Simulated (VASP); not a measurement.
# H in VASP: a series of runs

H is run at these levels: PBE; tasks: single point.

All numbers are computed with VASP 6.6.1; they aren't measurements. Logs are shortened: lines on timing, memory, paths and dates and some standing lists are left out, and cuts for length are marked.

### Step 1. The cell of the first run

The structure is tetragonal, space group I4_1/amd (No. 141). The conventional cell has a = 2.140 Å, b = 2.140 Å, c = 2.982 Å, α = 90.00°, β = 90.00°, γ = 90.00°. Within 1.7 Å of H (site symmetry -4m2) lie 4 H at 1.30 Å.

### Step 2. Single point, PBE (z stretched by -1 % at fixed volume)

File INCAR:

```
SYSTEM = H
ALGO = Normal
EDIFF = 1E-6
ENCUT = 500
GGA = PE
GGA_COMPAT = .False.
ISIF = 2
ISMEAR = -1
LASPH = .True.
LCHARG = .False.
LREAL = .False.
LWAVE = .False.
NBANDS = 8
NELM = 120
PREC = Accurate
SIGMA = 0.05
```

File KPOINTS:

```
k-points
0
Gamma
  14 14 14
  0 0 0
```

File POSCAR:

```
H
1.0
    0.0000000000      1.5135306736      1.4908845657
    1.5135306736      0.0000000000      1.4908845657
    1.5135306736      1.5135306736      0.0000000000
H
2
Direct
    0.0000000000      0.0000000000      0.0000000000
    0.2500000000      0.2500000000      0.2500000000
```

Potentials or basis: VASP PAW PBE potentials, release 64 (H).

Run with:

```bash
$ cat potpaw_PBE.64/H/POTCAR > POTCAR
$ mpirun -np 1 vasp_std > vasp.out
```

OUTCAR:

```text
SYSTEM = H
   EDIFF = 1E-6
   ENCUT = 500
   GGA = PE
   ISIF = 2
   ISMEAR = -1
   LASPH = .True.
   LREAL = .False.
   NELM = 120
   PREC = Accurate

 ion  position               nearest neighbor table
   1  0.000  0.000  0.000-
   2  0.250  0.250  0.250-

  LATTYP: Found a body centered tetragonal cell.
 ALAT       =     2.1404556057
 C/A-ratio  =     1.3930534805

  Lattice vectors:

 A1 = (   0.0000000000,  -1.5135306736,  -1.4908845657)
 A2 = (   0.0000000000,   1.5135306736,  -1.4908845657)
 A3 = (   1.5135306736,   0.0000000000,   1.4908845657)

Analysis of symmetry for initial positions (statically):
=====================================================================
 Subroutine PRICEL returns:
 Original cell was already a primitive cell.

 Routine SETGRP: Setting up the symmetry group for a
 body centered tetragonal supercell.

 Subroutine GETGRP returns: Found 16 space group operations
 (whereof  8 operations were pure point group operations)
 out of a pool of 16 trial point group operations.

The static configuration has the point symmetry D_2d.
 The point group associated with its full space group is D_4h.

Analysis of symmetry for dynamics (positions and initial velocities):
=====================================================================
 Subroutine PRICEL returns:
 Original cell was already a primitive cell.

 Routine SETGRP: Setting up the symmetry group for a
 body centered tetragonal supercell.

 Subroutine GETGRP returns: Found 16 space group operations
 (whereof  8 operations were pure point group operations)
 out of a pool of 16 trial point group operations.

The dynamic configuration has the point symmetry D_2d.
 The point group associated with its full space group is D_4h.

 Subroutine INISYM returns: Found 16 space group operations
 (whereof  8 operations are pure point group operations),
 and found     1 'primitive' translations

----------------------------------------------------------------------------------------

                                     Primitive cell

  volume of cell :       6.8306

  direct lattice vectors                    reciprocal lattice vectors
     0.000000000  1.513530674  1.490884566    -0.330353397  0.330353397  0.335371370
     1.513530674  0.000000000  1.490884566     0.330353397 -0.330353397  0.335371370
     1.513530674  1.513530674  0.000000000     0.330353397  0.330353397 -0.335371370

  length of vectors
     2.124502739  2.124502739  2.140455606     0.575100592  0.575100592  0.575100592

  position of ions in fractional coordinates (direct lattice)
     0.000000000  0.000000000  0.000000000
     0.250000000  0.250000000  0.250000000

  ion indices of the primitive-cell ions
   primitive index   ion index
                 1           1
                 2           2

----------------------------------------------------------------------------------------

 KPOINTS: k-points

Automatic generation of k-mesh.
 Grid dimensions read from file:
 generate k-points for:   14   14   14

 Generating k-lattice:

  Cartesian coordinates                     Fractional coordinates (reciprocal lattice)
    -0.023596671  0.023596671  0.023955098     0.071428571  0.000000000  0.000000000
     0.023596671 -0.023596671  0.023955098     0.000000000  0.071428571  0.000000000
     0.023596671  0.023596671 -0.023955098     0.000000000  0.000000000  0.071428571

  Length of vectors
     0.041078614  0.041078614  0.041078614

  Shift w.r.t. Gamma in fractional coordinates (k-lattice)
     0.000000000  0.000000000  0.000000000

 Subroutine IBZKPT returns following result:
 ===========================================

 Found    244 irreducible k-points:

 Following reciprocal coordinates:
            Coordinates               Weight
  0.000000  0.000000  0.000000      1.000000
  0.071429 -0.000000  0.000000      8.000000
  0.142857  0.000000  0.000000      8.000000
  0.214286 -0.000000  0.000000      8.000000
  0.285714  0.000000  0.000000      8.000000
  0.357143  0.000000  0.000000      8.000000
[... 16 lines left out ...]
  0.214286  0.142857  0.000000      8.000000
  0.285714  0.142857  0.000000      8.000000
 [... further k-points ...]
   k-points           NKPTS =    244   k-points in BZ     NKDIM =    244   number of bands    NBANDS=      8
   number of dos      NEDOS =    301   number of ions     NIONS =      2
   total plane-waves  NPLWV =   4096
   dimension x,y,z NGX =    16 NGY =   16 NGZ =   16
   dimension x,y,z NGXF=    32 NGYF=   32 NGZF=   32
   ions per type =               2
   NGX,Y,Z   is equivalent  to a cutoff of  12.52, 12.52, 12.43 a.u.
   NGXF,Y,Z  is equivalent  to a cutoff of  25.04, 25.04, 24.85 a.u.
 SYSTEM =  H
   PREC   = accura    normal or accurate (medium, high low for compatibility)
   ISTART =      0    job   : 0-new  1-cont  2-samecut
   ICHARG =      2    charge: 1-file 2-atom 10-const
   ISPIN  =      1    spin polarized calculation?
   LNONCOLLINEAR =      F non collinear calculations
   LSORBIT =      F    spin-orbit coupling
   LASPH  =      T    aspherical Exc in radial PAW
   ENCUT  =  500.0 eV  36.75 Ry    6.06 a.u.   3.87  3.87  3.90*2*pi/ulx,y,z
   NELM   =    120;   NELMIN=  2; NELMDL= -5     # of ELM steps
   EDIFF  = 0.1E-05   stopping-criterion for ELM
   LREAL  =      F    real-space projection
   EDIFFG = 0.1E-04   stopping-criterion for IOM
   NSW    =      0    number of steps for IOM
   IBRION =     -1    ionic relax: 0-MD 1-quasi-New 2-CG
   NFREE  =      0    steps in history (QN), initial steepest desc. (CG)
   ISIF   =      2    stress and relaxation
   ISYM   =      2    0-nonsym 1-usesym 2-fastsym
   POTIM  = 0.5000    time-step for ionic-motion
   TEBEG  =    0.0;   TEEND  =   0.0 temperature during run
   PSTRESS=    0.0 pullay stress
   NELECT =       2.0000    total number of electrons
   NUPDOWN=      -1.0000    fix difference up-down
   EMIN   =  10.00;   EMAX   =-10.00  energy-range for DOS
   EFERMI =   0.00;   METHOD = LEGACY
   ISMEAR =    -1;   SIGMA  =   0.05  broadening in eV -4-tet -1-fermi 0-gaus
   EFERMI_NEDOS =   21; number of points for ismear=-14 and -15
   IALGO  =     38    algorithm
   IMIX   =      4    mixing-type and parameters
     AMIX     =   0.40;   BMIX     =  1.00
     AMIX_MAG =   1.60;   BMIX_MAG =  1.00
  volume/ion in A,a.u.               =       3.42        23.05
  Fermi-wavevector in a.u.,A,eV,Ry     =   1.087091  2.054305 16.078922  1.181767
  Thomas-Fermi vector in A             =   2.223243
   LORBIT       =      0    0 simple, 1 ext, 2 COOP (PROOUT), +10 PAW based schemes
   GGA     = PE    functional components
   LHFCALC =     F    Hartree Fock is set to
   AEXX    =    0.0000 exact exchange contribution
   IVDW    =     0    specifies the selected vdW correction
   LEPSILON=     F    determine dielectric tensor
   LRPA    =     F    only Hartree local field effects (RPA)
 non-spin polarized calculation
  energy-cutoff  :      500.00
  volume of cell :        6.83
 maximum number of plane-waves:       190
   NGX =  7   NGY =  7   NGZ =  7

 number of electron       2.0000000 magnetization

 Free energy of the ion-electron system (eV)
  ---------------------------------------------------
  ext. energy  EPLUGINS =         0.00000000
  ---------------------------------------------------
  free energy    TOTEN  =        -5.21678012 eV

  energy without entropy =       -5.21608066  energy(sigma->0) =       -5.21643039

 E-fermi :   2.0455     XC(G=0): -10.2246

 val. band max:        2.0420667732   @ k =  -0.3571   0.1429   0.5000
 cond. band min:       2.0489479987   @ k =  -0.1429   0.5000   0.3571
 fundamental gap:      0.0068812255
 Fermi energy:         2.0455220889

 k-point     1 :       0.0000    0.0000    0.0000
  band No.  band energies     occupation
      1     -13.2647      2.00000
      2      23.4501      0.00000
      3      32.5464      0.00000
      4      39.2273      0.00000
      5      39.2273      0.00000
      6      39.2706      0.00000
      7      39.9614      0.00000
      8      40.0134      0.00000

 k-point     2 :       0.0714   -0.0000    0.0000
  band No.  band energies     occupation
      1     -13.0267      2.00000
      2      22.6123      0.00000
      3      30.6597      0.00000
      4      37.2419      0.00000
      5      37.4538      0.00000
      6      37.5452      0.00000
      7      42.1038      0.00000
      8      42.1800      0.00000

 k-point     3 :       0.1429    0.0000    0.0000
  band No.  band energies     occupation
      1     -12.3158      2.00000
      2      20.0428      0.00000
      3      27.3295      0.00000
      4      35.7930      0.00000
      5      35.9755      0.00000
      6      38.1800      0.00000
      7      44.5926      0.00000
      8      44.6218      0.00000

 k-point     4 :       0.2143   -0.0000    0.0000
  band No.  band energies     occupation
      1     -11.1413      2.00000
      2      16.0741      0.00000
      3      25.1056      0.00000
      4      34.5869      0.00000
      5      34.8645      0.00000
      6      39.3465      0.00000
      7      43.9841      0.00000
      8      44.7087      0.00000

 k-point     5 :       0.2857    0.0000    0.0000
  band No.  band energies     occupation
      1      -9.5283      2.00000
      2      11.6955      0.00000
      3      23.7651      0.00000
      4      33.8294      0.00000
      5      34.2008      0.00000
      6      39.1609      0.00000
      7      41.6120      0.00000
      8      42.4978      0.00000

 k-point     6 :       0.3571    0.0000    0.0000
  band No.  band energies     occupation
      1      -7.5439      2.00000
      2       7.5544      0.00000
      3      22.9309      0.00000
      4      33.4792      0.00000
      5      33.9380      0.00000
      6      38.2460      0.00000
      7      39.5477      0.00000
      8      40.3822      0.00000

 k-point     7 :       0.4286   -0.0000    0.0000
  band No.  band energies     occupation
      1      -5.4259      2.00000
      2       4.0971      0.00000
      3      22.4651      0.00000
      4      33.4300      0.00000
      5      33.9582      0.00000
      6      37.5358      0.00000
      7      38.1228      0.00000
      8      38.8526      0.00000
[... 133 lines left out ...]
 k-point    20 :      -0.1429    0.0714    0.0000
  band No.  band energies     occupation
      1     -11.7768      2.00000
      2      18.6459      0.00000
      3      25.1956      0.00000
      4      33.9093      0.00000
      5      37.9523      0.00000
      6      38.2358      0.00000
      7      42.3497      0.00000
      8      45.3350      0.00000

 k-point    21 :      -0.0714    0.0714    0.0000
  band No.  band energies     occupation
      1     -12.6370      2.00000
      2      21.3589      0.00000
      3      28.3398      0.00000
      4      35.1069      0.00000
      5      37.0408      0.00000
      6      39.4963      0.00000
      7      40.6819      0.00000
      8      47.3117      0.00000

 k-point    22 :       0.1429    0.1429    0.0000
  band No.  band energies     occupation
      1     -11.9733      2.00000
      2      19.9990      0.00000
      3      27.4586      0.00000
      4      31.5044      0.00000
      5      31.5044      0.00000
      6      41.1094      0.00000
      7      43.6217      0.00000
      8      47.8022      0.00000

 k-point    23 :       0.2143    0.1429    0.0000
  band No.  band energies     occupation
      1     -11.0962      2.00000
      2      17.9159      0.00000
      3      24.5929      0.00000
      4      30.0485      0.00000
      5      31.9389      0.00000
      6      38.0728      0.00000
      7      44.0384      0.00000
      8      49.3332      0.00000

 k-point    24 :       0.2857    0.1429    0.0000
  band No.  band energies     occupation
      1      -9.7646      2.00000
      2      14.5541      0.00000
      3      21.9940      0.00000
      4      29.0823      0.00000
      5      32.3407      0.00000
      6      37.6749      0.00000
      7      43.1481      0.00000
      8      50.1033      0.00000

 [... further k-points ...]
[... 5 lines left out ...]
  --------------------------------------------------------------------------------------
  -------------------------------------------------------------------------------------
  Total       -0.0400873     -0.0400873      0.0009152      0.0000000      0.0000000     -0.0000000
  in kB       -9.4028902     -9.4028902      0.2146760      0.0000000      0.0000000     -0.0000000
  external PRESSURE =      -6.1970348 kB  Pullay stress =       0.0000000 kB

 VOLUME and BASIS-vectors are now :
 -----------------------------------------------------------------------------
  energy-cutoff  :      500.00
  volume of cell :        6.83
      direct lattice vectors                 reciprocal lattice vectors
     0.000000000  1.513530674  1.490884566    -0.330353397  0.330353397  0.335371370
     1.513530674  0.000000000  1.490884566     0.330353397 -0.330353397  0.335371370
     1.513530674  1.513530674  0.000000000     0.330353397  0.330353397 -0.335371370

 POSITION                                       TOTAL-FORCE (eV/Angst)
 -----------------------------------------------------------------------------------
      0.00000      0.00000      0.00000         0.000000      0.000000     -0.000000
      0.75677      0.75677      0.74544         0.000000      0.000000      0.000000
 -----------------------------------------------------------------------------------
    total drift:                                0.000000      0.000000      0.000000

  FREE ENERGIE OF THE ION-ELECTRON SYSTEM (eV)
  ---------------------------------------------------
  free  energy   TOTEN  =        -5.2167801228 eV

  energy  without entropy=       -5.2160806571  energy(sigma->0) =       -5.21643039
```

Wall time 6.5 s (1 thread of Intel Xeon Platinum 8488C (Sapphire Rapids), shared host); peak memory 0.11 GiB.

Results:

```yaml
Free_energy: -5.2168 eV
Pressure: -0.6 GPa
Band_gap_on_the_k_mesh: zero (band 1 reaches 2.58 eV, above the bottom of band 2 at 1.46 eV)
```

Levels at points of the mesh, in eV from the Fermi level:
```
           k point  band 1  band 2  band 3  band 4
(0.00, 0.00, 0.00)  -15.31   21.40   30.50   37.18
(0.50, 0.00, 0.00)   -6.27    0.40   20.27   31.42
(0.50, 0.50, 0.00)   -0.24   -0.24   18.65   18.65
(0.50, 0.00, 0.50)   -0.59   -0.59   19.00   19.00
```

### Step 3. Single point, PBE (atom 2 (H) moved by [0.0, 0.0, 0.05] A)

File INCAR:

```
PREC = Accurate
ENCUT = 500
EDIFF = 1E-6
ISMEAR = -1
SIGMA = 0.05
LREAL = F
LASPH = T
NELM = 120
ALGO = Normal
ISIF = 2
LWAVE = F
LCHARG = F
GGA = PE
NBANDS = 8
GGA_COMPAT = F
```

File KPOINTS:

```
regular mesh
0
Gamma
  14 14 14
```

File POSCAR:

```
H
1.0
    0.0000000000      1.5059440058      1.5059440058
    1.5059440058      0.0000000000      1.5059440058
    1.5059440058      1.5059440058      0.0000000000
H
2
Direct
    0.0000000000      0.0000000000      0.0000000000
    0.2666008828      0.2666008828      0.2333991172
```

Potentials or basis: VASP PAW PBE potentials, release 64 (H).

Run with:

```bash
$ cat potpaw_PBE.64/H/POTCAR > POTCAR
$ mpirun -np 1 vasp_std > vasp.out
```

OUTCAR:

```text
PREC = Accurate
   ENCUT = 500
   EDIFF = 1E-6
   ISMEAR = -1
   LREAL = F
   LASPH = T
   NELM = 120
   ISIF = 2
   GGA = PE

 ion  position               nearest neighbor table
   1  0.000  0.000  0.000-
   2  0.267  0.267  0.233-

  LATTYP: Found a face centered cubic cell.
 ALAT       =     3.0118880116

  Lattice vectors:

 A1 = (   0.0000000000,   1.5059440058,   1.5059440058)
 A2 = (   1.5059440058,   0.0000000000,   1.5059440058)
[... 438 lines left out ...]
  band No.  band energies     occupation
      1     -11.3823      2.00000
      2      17.6292      0.00000
      3      24.5837      0.00000
      4      32.2744      0.00000
      5      36.4695      0.00000
      6      39.1561      0.00000
      7      42.4274      0.00000
      8      45.9243      0.00000

 [... further k-points ...]
[... 5 lines left out ...]
  --------------------------------------------------------------------------------------
  -------------------------------------------------------------------------------------
  Total       -0.0242517     -0.0242517     -0.0133949      0.3119110      0.0000000      0.0000000
  in kB       -5.6884716     -5.6884716     -3.1419177     73.1618698      0.0000000      0.0000000
  external PRESSURE =      -4.8396203 kB  Pullay stress =       0.0000000 kB

 VOLUME and BASIS-vectors are now :
 -----------------------------------------------------------------------------
  energy-cutoff  :      500.00
  volume of cell :        6.83
      direct lattice vectors                 reciprocal lattice vectors
     0.000000000  1.505944006  1.505944006    -0.332017657  0.332017657  0.332017657
     1.505944006  0.000000000  1.505944006     0.332017657 -0.332017657  0.332017657
     1.505944006  1.505944006  0.000000000     0.332017657  0.332017657 -0.332017657

 POSITION                                       TOTAL-FORCE (eV/Angst)
 -----------------------------------------------------------------------------------
      0.00000      0.00000      0.00000         0.000000      0.000000     -0.216333
      0.75297      0.75297      0.80297         0.000000      0.000000      0.216333
 -----------------------------------------------------------------------------------
    total drift:                               -0.000000     -0.000000      0.000000

  FREE ENERGIE OF THE ION-ELECTRON SYSTEM (eV)
  ---------------------------------------------------
  free  energy   TOTEN  =        -5.2224586767 eV

  energy  without entropy=       -5.2219441221  energy(sigma->0) =       -5.22220140
```

It took 11 s on 1 thread of Intel Xeon Platinum 8488C (Sapphire Rapids), shared host; peak memory 0.12 GiB.

What came out:

| Item | Value |
| --- | --- |
| Free energy | -5.2225 eV |
| Pressure | -0.5 GPa |
| Largest force | 0.216 eV/Å |
| Band gap on the k mesh | zero (band 1 reaches 2.50 eV, above the bottom of band 2 at 1.57 eV) |

Forces on the atoms (eV/Å):
```
H    0.000  0.000 -0.216
H    0.000  0.000  0.216
```

Stress tensor (GPa, compression positive):
```
-0.57  7.32  0.00
 7.32 -0.57  0.00
 0.00  0.00 -0.31
```

Caveat: the cell differs from its parent crystal (atom 2 (H) moved by [0.0, 0.0, 0.05] A).
